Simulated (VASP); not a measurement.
# HfB2 (P6/mmm) in VASP: notebook

HfB2 is run at these levels: PBEsol; tasks: single point.

Everything below comes from runs of VASP 6.6.1. Logs are shortened: lines on timing, memory, paths and dates and some standing lists are left out, and cuts for length are marked.

## (1) The cell of the first run

The structure is hexagonal, space group P6/mmm (No. 191). Conventional cell: a = 3.140 Å, b = 3.140 Å, c = 3.480 Å, α = 90.00°, β = 90.00°, γ = 120.00°. Hf (site symmetry 6/mmm) has 12 B at 2.51 Å and 6 Hf at 3.14 Å within 3.3 Å. B (site symmetry -6m2) has 3 B at 1.81 Å within 2.4 Å.

## (2) Single point, PBEsol

INCAR

```
ALGO = Normal
EDIFF = 1E-6
ENCUT = 500
GGA = PS
GGA_COMPAT = False
ISIF = 2
ISMEAR = -1
LASPH = True
LCHARG = False
LREAL = False
LWAVE = False
NBANDS = 15
NELM = 120
PREC = Accurate
SIGMA = 0.05
```

KPOINTS

```
k-points
0
Gamma
  12 12 10
```

POSCAR

```
HfB2
1.0
    3.1400000000      0.0000000000      0.0000000000
   -1.5700000000      2.7193197700      0.0000000000
    0.0000000000      0.0000000000      3.4800000000
Hf B
1 2
Direct
    0.0000000000      0.0000000000      0.0000000000
    0.3333333300      0.6666666700      0.5000000000
    0.6666666700      0.3333333300      0.5000000000
```

Potentials or basis: VASP PAW PBE potentials, release 64 (Hf_pv, B).

Launch:

```
$ cat potpaw_PBE.64/Hf_pv/POTCAR potpaw_PBE.64/B/POTCAR > POTCAR
$ mpirun -np 1 vasp_std > vasp.out
```

OUTCAR:

```text
EDIFF = 1E-6
   ENCUT = 500
   GGA = PS
   ISIF = 2
   ISMEAR = -1
   LASPH = True
   LREAL = False
   NELM = 120
   PREC = Accurate

 ion  position               nearest neighbor table
   1  0.000  0.000  0.000-   2 2.51   3 2.51   2 2.51   3 2.51   3 2.51   3 2.51   2 2.51   2 2.51
                             3 2.51   3 2.51   2 2.51   2 2.51
   2  0.333  0.667  0.500-   3 1.81   3 1.81   3 1.81   1 2.51   1 2.51   1 2.51   1 2.51   1 2.51
                             1 2.51
   3  0.667  0.333  0.500-   2 1.81   2 1.81   2 1.81   1 2.51   1 2.51   1 2.51   1 2.51   1 2.51
                             1 2.51

  LATTYP: Found a hexagonal cell.
 ALAT       =     3.1400000000
 C/A-ratio  =     1.1082802548

  Lattice vectors:

 A1 = (   3.1400000000,   0.0000000000,   0.0000000000)
 A2 = (  -1.5700000000,   2.7193197700,   0.0000000000)
 A3 = (   0.0000000000,   0.0000000000,   3.4800000000)

Analysis of symmetry for initial positions (statically):
=====================================================================
 Subroutine PRICEL returns:
 Original cell was already a primitive cell.

 Routine SETGRP: Setting up the symmetry group for a
 hexagonal supercell.

 Subroutine GETGRP returns: Found 24 space group operations
 (whereof 24 operations were pure point group operations)
 out of a pool of 24 trial point group operations.

The static configuration has the point symmetry D_6h.

Analysis of symmetry for dynamics (positions and initial velocities):
=====================================================================
 Subroutine PRICEL returns:
 Original cell was already a primitive cell.

 Routine SETGRP: Setting up the symmetry group for a
 hexagonal supercell.

 Subroutine GETGRP returns: Found 24 space group operations
 (whereof 24 operations were pure point group operations)
 out of a pool of 24 trial point group operations.

The dynamic configuration has the point symmetry D_6h.

 Subroutine INISYM returns: Found 24 space group operations
 (whereof 24 operations are pure point group operations),
 and found     1 'primitive' translations

----------------------------------------------------------------------------------------

                                     Primitive cell

  volume of cell :      29.7146

  direct lattice vectors                    reciprocal lattice vectors
     3.140000000  0.000000000  0.000000000     0.318471338  0.183869512  0.000000000
    -1.570000000  2.719319770  0.000000000     0.000000000  0.367739025  0.000000000
     0.000000000  0.000000000  3.480000000     0.000000000  0.000000000  0.287356322

  length of vectors
     3.140000000  3.140000002  3.480000000     0.367739025  0.367739025  0.287356322

  position of ions in fractional coordinates (direct lattice)
     0.000000000  0.000000000  0.000000000
     0.333333330  0.666666670  0.500000000
     0.666666670  0.333333330  0.500000000

  ion indices of the primitive-cell ions
   primitive index   ion index
                 1           1
                 2           2
                 3           3

----------------------------------------------------------------------------------------

 KPOINTS: k-points

Automatic generation of k-mesh.
 Grid dimensions read from file:
 generate k-points for:   12   12   10

 Generating k-lattice:

  Cartesian coordinates                     Fractional coordinates (reciprocal lattice)
     0.026539278  0.015322459  0.000000000     0.083333333 -0.000000000  0.000000000
     0.000000000  0.030644919  0.000000000     0.000000000  0.083333333  0.000000000
     0.000000000  0.000000000  0.028735632     0.000000000  0.000000000  0.100000000

  Length of vectors
     0.030644919  0.030644919  0.028735632

  Shift w.r.t. Gamma in fractional coordinates (k-lattice)
     0.000000000  0.000000000  0.000000000

 Subroutine IBZKPT returns following result:
 ===========================================

 Found    114 irreducible k-points:

 Following reciprocal coordinates:
            Coordinates               Weight
  0.000000  0.000000  0.000000      1.000000
  0.083333  0.000000  0.000000      6.000000
  0.166667  0.000000  0.000000      6.000000
  0.250000  0.000000  0.000000      6.000000
  0.333333  0.000000  0.000000      6.000000
  0.416667  0.000000  0.000000      6.000000
[... 16 lines left out ...]
  0.250000  0.000000  0.100000     12.000000
  0.333333  0.000000  0.100000     12.000000
 [... further k-points ...]
   k-points           NKPTS =    114   k-points in BZ     NKDIM =    114   number of bands    NBANDS=     15
   number of dos      NEDOS =    301   number of ions     NIONS =      3
   total plane-waves  NPLWV =  16128
   dimension x,y,z NGX =    24 NGY =   24 NGZ =   28
   dimension x,y,z NGXF=    48 NGYF=   48 NGZF=   56
   ions per type =               1   2
   NGX,Y,Z   is equivalent  to a cutoff of  12.71, 12.71, 13.38 a.u.
   NGXF,Y,Z  is equivalent  to a cutoff of  25.41, 25.41, 26.75 a.u.
 SYSTEM =  unknown system
   PREC   = accura    normal or accurate (medium, high low for compatibility)
   ISTART =      0    job   : 0-new  1-cont  2-samecut
   ICHARG =      2    charge: 1-file 2-atom 10-const
   ISPIN  =      1    spin polarized calculation?
   LNONCOLLINEAR =      F non collinear calculations
   LSORBIT =      F    spin-orbit coupling
   LASPH  =      T    aspherical Exc in radial PAW
   ENCUT  =  500.0 eV  36.75 Ry    6.06 a.u.   5.72  5.72  6.34*2*pi/ulx,y,z
   NELM   =    120;   NELMIN=  2; NELMDL= -5     # of ELM steps
   EDIFF  = 0.1E-05   stopping-criterion for ELM
   LREAL  =      F    real-space projection
   EDIFFG = 0.1E-04   stopping-criterion for IOM
   NSW    =      0    number of steps for IOM
   IBRION =     -1    ionic relax: 0-MD 1-quasi-New 2-CG
   NFREE  =      0    steps in history (QN), initial steepest desc. (CG)
   ISIF   =      2    stress and relaxation
   ISYM   =      2    0-nonsym 1-usesym 2-fastsym
   POTIM  = 0.5000    time-step for ionic-motion
   TEBEG  =    0.0;   TEEND  =   0.0 temperature during run
   PSTRESS=    0.0 pullay stress
   NELECT =      16.0000    total number of electrons
   NUPDOWN=      -1.0000    fix difference up-down
   EMIN   =  10.00;   EMAX   =-10.00  energy-range for DOS
   EFERMI =   0.00;   METHOD = LEGACY
   ISMEAR =    -1;   SIGMA  =   0.05  broadening in eV -4-tet -1-fermi 0-gaus
   EFERMI_NEDOS =   21; number of points for ismear=-14 and -15
   IALGO  =     38    algorithm
   IMIX   =      4    mixing-type and parameters
     AMIX     =   0.40;   BMIX     =  1.00
     AMIX_MAG =   1.60;   BMIX_MAG =  1.00
  volume/ion in A,a.u.               =       9.90        66.84
  Fermi-wavevector in a.u.,A,eV,Ry     =   1.331860  2.516850 24.134693  1.773850
  Thomas-Fermi vector in A             =   2.460838
   LORBIT       =      0    0 simple, 1 ext, 2 COOP (PROOUT), +10 PAW based schemes
   GGA     = PS    functional components
   LHFCALC =     F    Hartree Fock is set to
   AEXX    =    0.0000 exact exchange contribution
   IVDW    =     0    specifies the selected vdW correction
   LEPSILON=     F    determine dielectric tensor
   LRPA    =     F    only Hartree local field effects (RPA)
 non-spin polarized calculation
  energy-cutoff  :      500.00
  volume of cell :       29.71
 maximum number of plane-waves:       770
 NGX is ok and might be reduce to    24

 number of electron      15.9999998 magnetization

 Free energy of the ion-electron system (eV)
  ---------------------------------------------------
  ext. energy  EPLUGINS =         0.00000000
  ---------------------------------------------------
  free energy    TOTEN  =       -27.86017116 eV

  energy without entropy =      -27.85744222  energy(sigma->0) =      -27.85880669

 E-fermi :   7.6700     XC(G=0): -12.6814

 val. band max:        7.4980129589   @ k =   0.1667   0.1667   0.2000
 cond. band min:       7.6824444780   @ k =   0.0833   0.0000   0.3000
 fundamental gap:      0.1844315191
 Fermi energy:         7.6700436506

 k-point     1 :       0.0000    0.0000    0.0000
  band No.  band energies     occupation
      1     -23.0276      2.00000
      2     -22.5214      2.00000
      3     -22.5214      2.00000
      4      -6.1723      2.00000
      5       4.5085      2.00000
      6       4.6644      2.00000
      7       4.6644      2.00000
      8       4.8028      2.00000
      9      11.5428      0.00000
     10      11.5428      0.00000
     11      12.2140      0.00000
     12      12.2140      0.00000
     13      12.5500      0.00000
     14      12.5500      0.00000
     15      12.6135      0.00000

 k-point     2 :       0.0833    0.0000    0.0000
  band No.  band energies     occupation
      1     -23.0187      2.00000
      2     -22.5764      2.00000
      3     -22.5336      2.00000
      4      -6.0216      2.00000
      5       4.2410      2.00000
      6       4.6574      2.00000
      7       4.6604      2.00000
      8       4.6696      2.00000
      9      11.1005      0.00000
     10      11.4376      0.00000
     11      11.5291      0.00000
     12      11.7345      0.00000
     13      13.0599      0.00000
     14      13.4128      0.00000
     15      13.6716      0.00000
[... 365 lines left out ...]
      3     -22.6091      2.00000
      4      -4.7847      2.00000
      5       1.9494      2.00000
      6       3.6714      2.00000
      7       4.4192      2.00000
      8       5.4773      2.00000
      9       9.4714      0.00000
     10      10.3240      0.00000
     11      11.4921      0.00000
     12      12.1880      0.00000
     13      13.8451      0.00000
     14      15.0891      0.00000
     15      16.6342      0.00000

 k-point    24 :       0.3333    0.0000    0.1000
  band No.  band energies     occupation
      1     -23.1035      2.00000
      2     -22.9510      2.00000
      3     -22.6532      2.00000
      4      -3.9417      2.00000
      5       0.6482      2.00000
      6       3.6512      2.00000
      7       4.1862      2.00000
      8       5.1156      2.00000
      9       9.7993      0.00000
     10      10.5606      0.00000
     11      11.0033      0.00000
     12      12.4509      0.00000
     13      14.1758      0.00000
     14      15.9545      0.00000
     15      18.5139      0.00000

 [... further k-points ...]

------------------------ aborting loop because EDIFF is reached ----------------------------------------

  FORCE on cell =-STRESS in cart. coord.  units (eV):
  Direction    XX          YY          ZZ          XY          YZ          ZX
  --------------------------------------------------------------------------------------
  -------------------------------------------------------------------------------------
  Total       -0.7598166     -0.7598166     -0.9658330      0.0000000     -0.0000000     -0.0000000
  in kB      -40.9685139    -40.9685140    -52.0766979      0.0000000     -0.0000000     -0.0000000
  external PRESSURE =     -44.6712419 kB  Pullay stress =       0.0000000 kB

 VOLUME and BASIS-vectors are now :
 -----------------------------------------------------------------------------
  energy-cutoff  :      500.00
  volume of cell :       29.71
      direct lattice vectors                 reciprocal lattice vectors
     3.140000000  0.000000000  0.000000000     0.318471338  0.183869512  0.000000000
    -1.570000000  2.719319770  0.000000000     0.000000000  0.367739025  0.000000000
     0.000000000  0.000000000  3.480000000     0.000000000  0.000000000  0.287356322

 POSITION                                       TOTAL-FORCE (eV/Angst)
 -----------------------------------------------------------------------------------
      0.00000      0.00000      0.00000        -0.000000      0.000000     -0.000000
     -0.00000      1.81288      1.74000         0.000000      0.000000     -0.000000
      1.57000      0.90644      1.74000        -0.000000     -0.000000      0.000000
 -----------------------------------------------------------------------------------
    total drift:                                0.000000     -0.000000     -0.000000

  FREE ENERGIE OF THE ION-ELECTRON SYSTEM (eV)
  ---------------------------------------------------
  free  energy   TOTEN  =       -27.8601711623 eV

  energy  without entropy=      -27.8574422229  energy(sigma->0) =      -27.85880669
```

It took 67 s on 1 thread of Intel Xeon 8481C, shared host; peak memory 0.18 GiB.

What came out:

- Free energy: -27.8602 eV
- Pressure: -4.5 GPa
- Band gap on the k mesh: zero (bands 8 and 9 overlap by 1.29 eV)

Caveat: the cell stands under tension; the PAW data sets were made with another functional, which shifts forces and pressure a little; spin-orbit coupling is left out, which moves the levels of the heavy elements.

## (3) Single point, PBEsol

INCAR, as its differences from that of step 2:

```diff
@@ -14,2 +14,2 @@
 PREC = Accurate
-SIGMA = 0.05
+SIGMA = 0.1
```

KPOINTS is that of step 2.

POSCAR is that of step 2.

Potentials or basis: VASP PAW PBE potentials, release 64 (Hf_pv, B).

Launch:

```
$ cat potpaw_PBE.64/Hf_pv/POTCAR potpaw_PBE.64/B/POTCAR > POTCAR
$ mpirun -np 1 vasp_std > vasp.out
```

It took 25 s on 1 thread of Intel Xeon (Emerald Rapids), shared host; peak memory 0.18 GiB.

The run converged. Its results:

```
Free energy            : -27.8636 eV
Pressure               : -4.5 GPa
Band gap on the k mesh : zero (bands 8 and 9 overlap by 1.29 eV)
```

Stress tensor (GPa, compression positive):
```
-4.06  0.00  0.00
 0.00 -4.06  0.00
 0.00  0.00 -5.23
```

Levels at points of the mesh, in eV from the Fermi level:
```tsv
k point	band 4	band 5	band 6	band 7	band 8	band 9	band 10	band 11	band 12	band 13
(0.00, 0.00, 0.00)	-13.79	-3.11	-2.96	-2.96	-2.82	3.92	3.92	4.59	4.59	4.93
(0.50, 0.00, 0.00)	-9.84	-9.06	-4.20	-3.48	-2.97	2.07	2.62	5.51	5.65	6.23
(0.00, 0.00, 0.50)	-11.35	-8.45	-1.23	-1.23	0.22	0.22	0.90	0.90	2.13	5.05
(0.50, 0.00, 0.50)	-10.37	-7.54	-5.03	-4.79	-2.71	3.96	4.04	6.18	7.14	7.29
```

Caveat: the cell stands under tension; the PAW data sets were made with another functional, which shifts forces and pressure a little; spin-orbit coupling is left out, which moves the levels of the heavy elements.

The gap in the log of VASP goes by the Fermi energy; the results here count the filled bands.